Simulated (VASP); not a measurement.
# TaSi2 in VASP: notebook

The runs below take TaSi2 through single point, relaxation of cell and atoms, with PBE, r2SCAN.

All numbers are computed with VASP 6.6.1; they aren't measurements. Logs are shortened: lines on timing, memory, paths and dates and some standing lists are left out, and cuts for length are marked.

## 1. The cell of the first run

Symmetry: P6_222, No. 180, hexagonal system. Conventional cell: a = 4.800 Å, b = 4.800 Å, c = 6.608 Å, α = 90.00°, β = 90.00°, γ = 120.00°. Within 3.5 Å of Ta (site symmetry 222) lie 10 Si at 2.62 to 2.83 Å and 4 Ta at 3.26 Å. Within 3.4 Å of Si (site symmetry 2) lie 9 Si at 2.57 to 3.34 Å and 5 Ta at 2.62 to 2.83 Å.

## 2. Single point, PBE

File INCAR:

```
SYSTEM = TaSi2
PREC     = Accurate       ! precision mode
ENCUT    = 520            ! plane-wave cutoff, eV
EDIFF    = 1E-6           ! SCF threshold, eV
ISMEAR   = -1             ! smearing method
SIGMA    = 0.05           ! smearing width, eV
LREAL    = .False.        ! projectors in reciprocal space
LASPH    = .True.         ! aspherical terms in the spheres
NELM     = 100            ! most SCF steps
ALGO     = Normal         ! electronic algorithm
ISIF     = 2              ! what is computed and relaxed
LWAVE    = .False.        ! write WAVECAR
LCHARG   = .True.         ! write CHGCAR
GGA      = PE             ! functional
LELF     = .True.         ! ELF
LVHAR    = .True.       
NBANDS   = 38             ! bands
```

File KPOINTS:

```
Automatic mesh
0
Gamma
  7 7 4
  0 0 0
```

File POSCAR:

```
TaSi2
1.0
    4.8003895871      0.0000000000      0.0000000000
   -2.4001947936      4.1572593305      0.0000000000
    0.0000000000      0.0000000000      6.6076820162
Ta Si
3 6
Direct
    0.0000000000      0.5000000000      0.1666666667
    0.5000000000      0.5000000000      0.8333333333
    0.5000000000      0.0000000000      0.5000000000
    0.3185811364      0.1592905682      0.1666666667
    0.1592905682      0.8407094318      0.8333333333
    0.8407094318      0.6814188636      0.5000000000
    0.6814188636      0.8407094318      0.1666666667
    0.8407094318      0.1592905682      0.8333333333
    0.1592905682      0.3185811364      0.5000000000
```

Potentials or basis: VASP PAW PBE potentials, release 64 (Ta_pv, Si).

Command:

```bash
> cat potpaw_PBE.64/Ta_pv/POTCAR potpaw_PBE.64/Si/POTCAR > POTCAR
> mpirun -np 1 vasp_std > vasp.out
```

OUTCAR:

```text
SYSTEM = TaSi2
   PREC = Accurate
   ENCUT = 520
   EDIFF = 1E-6
   ISMEAR = -1
   LREAL = .False.
   LASPH = .True.
   NELM = 100
   ISIF = 2
   GGA = PE

 ion  position               nearest neighbor table
   1  0.000  0.500  0.167-   6 2.62   9 2.62   8 2.62   5 2.62   4 2.74   7 2.74   7 2.74   4 2.74
                             7 2.83   4 2.83   3 3.26   3 3.26   2 3.26   2 3.26
   2  0.500  0.500  0.833-   6 2.62   9 2.62   7 2.62   4 2.62   5 2.74   8 2.74   5 2.74   8 2.74
                             8 2.83   5 2.83   3 3.26   3 3.26   1 3.26   1 3.26
   3  0.500  0.000  0.500-   5 2.62   8 2.62   7 2.62   4 2.62   9 2.74   6 2.74   9 2.74   6 2.74
                             9 2.83   6 2.83   1 3.26   1 3.26   2 3.26   2 3.26
   4  0.319  0.159  0.167-   9 2.57   5 2.57   3 2.62   2 2.62   7 2.65   1 2.74   1 2.74   1 2.83
                             7 2.83   7 2.83
   5  0.159  0.841  0.833-   6 2.57   4 2.57   3 2.62   1 2.62   8 2.65   2 2.74   2 2.74   2 2.83
                             8 2.83   8 2.83
   6  0.841  0.681  0.500-   5 2.57   7 2.57   2 2.62   1 2.62   9 2.65   3 2.74   3 2.74   3 2.83
                             9 2.83   9 2.83
   7  0.681  0.841  0.167-   6 2.57   8 2.57   3 2.62   2 2.62   4 2.65   1 2.74   1 2.74   1 2.83
                             4 2.83   4 2.83
   8  0.841  0.159  0.833-   9 2.57   7 2.57   3 2.62   1 2.62   5 2.65   2 2.74   2 2.74   2 2.83
                             5 2.83   5 2.83
   9  0.159  0.319  0.500-   8 2.57   4 2.57   2 2.62   1 2.62   6 2.65   3 2.74   3 2.74   3 2.83
                             6 2.83   6 2.83

  LATTYP: Found a hexagonal cell.
 ALAT       =     4.8003895871
 C/A-ratio  =     1.3764886987

  Lattice vectors:

 A1 = (   4.8003895871,   0.0000000000,   0.0000000000)
 A2 = (  -2.4001947936,   4.1572593305,   0.0000000000)
 A3 = (   0.0000000000,   0.0000000000,   6.6076820162)

Analysis of symmetry for initial positions (statically):
=====================================================================
 Subroutine PRICEL returns:
 Original cell was already a primitive cell.

 Routine SETGRP: Setting up the symmetry group for a
 hexagonal supercell.

 Subroutine GETGRP returns: Found 12 space group operations
 (whereof  4 operations were pure point group operations)
 out of a pool of 24 trial point group operations.

The static configuration has the point symmetry D_2 .
 The point group associated with its full space group is D_6 .

Analysis of symmetry for dynamics (positions and initial velocities):
=====================================================================
 Subroutine PRICEL returns:
 Original cell was already a primitive cell.

 Routine SETGRP: Setting up the symmetry group for a
 hexagonal supercell.

 Subroutine GETGRP returns: Found 12 space group operations
 (whereof  4 operations were pure point group operations)
 out of a pool of 24 trial point group operations.

The dynamic configuration has the point symmetry D_2 .
 The point group associated with its full space group is D_6 .

 Subroutine INISYM returns: Found 12 space group operations
 (whereof  4 operations are pure point group operations),
 and found     1 'primitive' translations

----------------------------------------------------------------------------------------

                                     Primitive cell

  volume of cell :     131.8660

  direct lattice vectors                    reciprocal lattice vectors
     4.800389587  0.000000000  0.000000000     0.208316426  0.120271544  0.000000000
    -2.400194794  4.157259330  0.000000000     0.000000000  0.240543089  0.000000000
     0.000000000  0.000000000  6.607682016     0.000000000  0.000000000  0.151339002

  length of vectors
     4.800389587  4.800389587  6.607682016     0.240543089  0.240543089  0.151339002

  position of ions in fractional coordinates (direct lattice)
     1.000000000  0.500000000  0.166666667
     0.500000000  0.500000000  0.833333333
     0.500000000  0.000000000  0.500000000
     0.318581136  0.159290568  0.166666667
     0.159290568  0.840709432  0.833333333
     0.840709432  0.681418864  0.500000000
     0.681418864  0.840709432  0.166666667
     0.840709432  0.159290568  0.833333333
     0.159290568  0.318581136  0.500000000

  ion indices of the primitive-cell ions
   primitive index   ion index
                 1           1
                 2           2
                 3           3
                 4           4
                 5           5
                 6           6
                 7           7
                 8           8
                 9           9

----------------------------------------------------------------------------------------

 KPOINTS: Automatic mesh

Automatic generation of k-mesh.
 Grid dimensions read from file:
 generate k-points for:    7    7    4

 Generating k-lattice:

  Cartesian coordinates                     Fractional coordinates (reciprocal lattice)
     0.029759489  0.017181649  0.000000000     0.142857143  0.000000000  0.000000000
     0.000000000  0.034363298  0.000000000     0.000000000  0.142857143  0.000000000
     0.000000000  0.000000000  0.037834750     0.000000000  0.000000000  0.250000000

  Length of vectors
     0.034363298  0.034363298  0.037834750

  Shift w.r.t. Gamma in fractional coordinates (k-lattice)
     0.000000000  0.000000000  0.000000000

 Subroutine IBZKPT returns following result:
 ===========================================

 Found     24 irreducible k-points:

 Following reciprocal coordinates:
            Coordinates               Weight
  0.000000  0.000000  0.000000      1.000000
  0.142857  0.000000  0.000000      6.000000
  0.285714  0.000000  0.000000      6.000000
  0.428571  0.000000  0.000000      6.000000
  0.142857  0.142857  0.000000      6.000000
  0.285714  0.142857  0.000000     12.000000
[... 16 lines left out ...]
  0.428571  0.142857  0.500000      6.000000
  0.285714  0.285714  0.500000      6.000000
   k-points           NKPTS =     24   k-points in BZ     NKDIM =     24   number of bands    NBANDS=     38
   number of dos      NEDOS =    301   number of ions     NIONS =      9
   total plane-waves  NPLWV =  64800
   dimension x,y,z NGX =    36 NGY =   36 NGZ =   50
   dimension x,y,z NGXF=    72 NGYF=   72 NGZF=  100
   ions per type =               3   6
   NGX,Y,Z   is equivalent  to a cutoff of  12.47, 12.47, 12.58 a.u.
   NGXF,Y,Z  is equivalent  to a cutoff of  24.93, 24.93, 25.16 a.u.
 SYSTEM =  TaSi2
   PREC   = accura    normal or accurate (medium, high low for compatibility)
   ISTART =      0    job   : 0-new  1-cont  2-samecut
   ICHARG =      2    charge: 1-file 2-atom 10-const
   ISPIN  =      1    spin polarized calculation?
   LNONCOLLINEAR =      F non collinear calculations
   LSORBIT =      F    spin-orbit coupling
   LASPH  =      T    aspherical Exc in radial PAW
   ENCUT  =  520.0 eV  38.22 Ry    6.18 a.u.   8.93  8.93 12.29*2*pi/ulx,y,z
   NELM   =    100;   NELMIN=  2; NELMDL= -5     # of ELM steps
   EDIFF  = 0.1E-05   stopping-criterion for ELM
   LREAL  =      F    real-space projection
   EDIFFG = 0.1E-04   stopping-criterion for IOM
   NSW    =      0    number of steps for IOM
   IBRION =     -1    ionic relax: 0-MD 1-quasi-New 2-CG
   NFREE  =      0    steps in history (QN), initial steepest desc. (CG)
   ISIF   =      2    stress and relaxation
   ISYM   =      2    0-nonsym 1-usesym 2-fastsym
   POTIM  = 0.5000    time-step for ionic-motion
   TEBEG  =    0.0;   TEEND  =   0.0 temperature during run
   PSTRESS=    0.0 pullay stress
   NELECT =      57.0000    total number of electrons
   NUPDOWN=      -1.0000    fix difference up-down
   EMIN   =  10.00;   EMAX   =-10.00  energy-range for DOS
   EFERMI =   0.00;   METHOD = LEGACY
   ISMEAR =    -1;   SIGMA  =   0.05  broadening in eV -4-tet -1-fermi 0-gaus
   EFERMI_NEDOS =   21; number of points for ismear=-14 and -15
   IALGO  =     38    algorithm
   IMIX   =      4    mixing-type and parameters
     AMIX     =   0.40;   BMIX     =  1.00
     AMIX_MAG =   1.60;   BMIX_MAG =  1.00
  volume/ion in A,a.u.               =      14.65        98.88
  Fermi-wavevector in a.u.,A,eV,Ry     =   1.237814  2.339130 20.846636  1.532185
  Thomas-Fermi vector in A             =   2.372366
   LORBIT       =      0    0 simple, 1 ext, 2 COOP (PROOUT), +10 PAW based schemes
   GGA     = PE    functional components
   LHFCALC =     F    Hartree Fock is set to
   AEXX    =    0.0000 exact exchange contribution
   IVDW    =     0    specifies the selected vdW correction
   LEPSILON=     F    determine dielectric tensor
   LRPA    =     F    only Hartree local field effects (RPA)
 non-spin polarized calculation
  energy-cutoff  :      520.00
  volume of cell :      131.87
 maximum number of plane-waves:      3573
 NGX is ok and might be reduce to    36

 number of electron      57.0000006 magnetization

 Free energy of the ion-electron system (eV)
  ---------------------------------------------------
  ext. energy  EPLUGINS =         0.00000000
  ---------------------------------------------------
  free energy    TOTEN  =       -72.27859438 eV

  energy without entropy =      -72.25147590  energy(sigma->0) =      -72.26503514

 E-fermi :   9.2218     XC(G=0): -12.0183

 val. band max:        9.1797590211   @ k =   0.2857   0.2857   0.2500
 cond. band min:       9.2364771594   @ k =   0.4286   0.1429   0.2500
 fundamental gap:      0.0567181384
 Fermi energy:         9.2217944335

 k-point     1 :       0.0000    0.0000    0.0000
  band No.  band energies     occupation
      1     -25.1793      2.00000
      2     -25.1744      2.00000
      3     -25.1744      2.00000
      4     -25.1096      2.00000
      5     -25.1096      2.00000
      6     -25.0203      2.00000
[... 30 lines left out ...]
     37      13.0803      0.00000
     38      13.1669      0.00000

 k-point     2 :       0.1429    0.0000    0.0000
  band No.  band energies     occupation
      1     -25.1989      2.00000
      2     -25.1786      2.00000
      3     -25.1572      2.00000
      4     -25.1111      2.00000
      5     -25.1069      2.00000
      6     -25.0253      2.00000
[... 30 lines left out ...]
     37      12.8408      0.00000
     38      13.0804      0.00000

 k-point     3 :       0.2857    0.0000    0.0000
  band No.  band energies     occupation
      1     -25.2162      2.00000
      2     -25.1872      2.00000
      3     -25.1464      2.00000
      4     -25.1148      2.00000
      5     -25.1002      2.00000
      6     -25.0280      2.00000
[... 30 lines left out ...]
     37      12.7413      0.00000
     38      13.3465      0.00000

 k-point     4 :       0.4286    0.0000    0.0000
  band No.  band energies     occupation
      1     -25.2253      2.00000
      2     -25.1934      2.00000
      3     -25.1428      2.00000
      4     -25.1179      2.00000
      5     -25.0950      2.00000
      6     -25.0338      2.00000
[... 30 lines left out ...]
     37      12.9349      0.00000
     38      13.3349      0.00000
[... 703 lines left out ...]
      4     -25.1162      2.00000
      5     -25.0704      2.00000
      6     -25.0449      2.00000
[... 30 lines left out ...]
     37      12.7868      0.00000
     38      13.0305      0.00000

 k-point    23 :       0.4286    0.1429    0.5000
  band No.  band energies     occupation
      1     -25.2187      2.00000
      2     -25.1908      2.00000
      3     -25.1789      2.00000
      4     -25.1145      2.00000
      5     -25.0702      2.00000
      6     -25.0434      2.00000
[... 30 lines left out ...]
     37      12.2866      0.00000
     38      12.7857      0.00000

 k-point    24 :       0.2857    0.2857    0.5000
  band No.  band energies     occupation
      1     -25.2172      2.00000
      2     -25.1894      2.00000
      3     -25.1882      2.00000
      4     -25.1008      2.00000
      5     -25.0817      2.00000
      6     -25.0409      2.00000
[... 30 lines left out ...]
     37      12.6426      0.00000
     38      12.9132      0.00000

------------------------ aborting loop because EDIFF is reached ----------------------------------------

  FORCE on cell =-STRESS in cart. coord.  units (eV):
  Direction    XX          YY          ZZ          XY          YZ          ZX
  --------------------------------------------------------------------------------------
  -------------------------------------------------------------------------------------
  Total        0.0903335      0.0903335      0.0893894     -0.0000000      0.0000000      0.0000000
  in kB        1.0975556      1.0975556      1.0860853     -0.0000000      0.0000000      0.0000000
  external PRESSURE =       1.0937322 kB  Pullay stress =       0.0000000 kB

 VOLUME and BASIS-vectors are now :
 -----------------------------------------------------------------------------
  energy-cutoff  :      520.00
  volume of cell :      131.87
      direct lattice vectors                 reciprocal lattice vectors
     4.800389587  0.000000000  0.000000000     0.208316426  0.120271544  0.000000000
    -2.400194794  4.157259330  0.000000000     0.000000000  0.240543089  0.000000000
     0.000000000  0.000000000  6.607682016     0.000000000  0.000000000  0.151339002

 POSITION                                       TOTAL-FORCE (eV/Angst)
 -----------------------------------------------------------------------------------
     -1.20010      2.07863      1.10128         0.000000     -0.000000      0.000000
      1.20010      2.07863      5.50640         0.000000      0.000000      0.000000
      2.40019      0.00000      3.30384         0.000000      0.000000     -0.000000
      1.14699      0.66221      1.10128        -0.003323     -0.001919     -0.000000
     -1.25321      3.49505      5.50640        -0.003323      0.001919     -0.000000
      2.40019      2.83283      3.30384        -0.000000      0.003837     -0.000000
      1.25321      3.49505      1.10128         0.003323      0.001919     -0.000000
      3.65340      0.66221      5.50640         0.003323     -0.001919     -0.000000
     -0.00000      1.32442      3.30384         0.000000     -0.003837     -0.000000
 -----------------------------------------------------------------------------------
    total drift:                                0.000000     -0.000000     -0.000000

  FREE ENERGIE OF THE ION-ELECTRON SYSTEM (eV)
  ---------------------------------------------------
  free  energy   TOTEN  =       -72.2785943808 eV

  energy  without entropy=      -72.2514758984  energy(sigma->0) =      -72.26503514
```

It took 66 s on 1 thread of AMD EPYC 9R45 (Zen 5), shared host; peak memory 0.26 GiB.

Results:

```
Free energy            : -72.2786 eV
Pressure               : 0.1 GPa
Largest force          : 0.004 eV/Å
Band gap on the k mesh : zero (an odd number of electrons rules out a gap without spin polarisation)
```

Forces in eV/Å, atoms in the order of the input:
```
Ta   0.000  0.000  0.000
Ta   0.000  0.000  0.000
Ta   0.000  0.000  0.000
Si  -0.003 -0.002  0.000
Si  -0.003  0.002  0.000
Si   0.000  0.004  0.000
Si   0.003  0.002  0.000
Si   0.003 -0.002  0.000
Si   0.000 -0.004  0.000
```

Caveat: spin-orbit coupling is left out, which moves the levels of the heavy elements; an odd number of electrons without spin polarisation forces a metal; a magnetic or distorted state may lie lower.

(Continued in part 2 of 3.)

The gap in the log of VASP goes by the Fermi energy; the results here count the filled bands.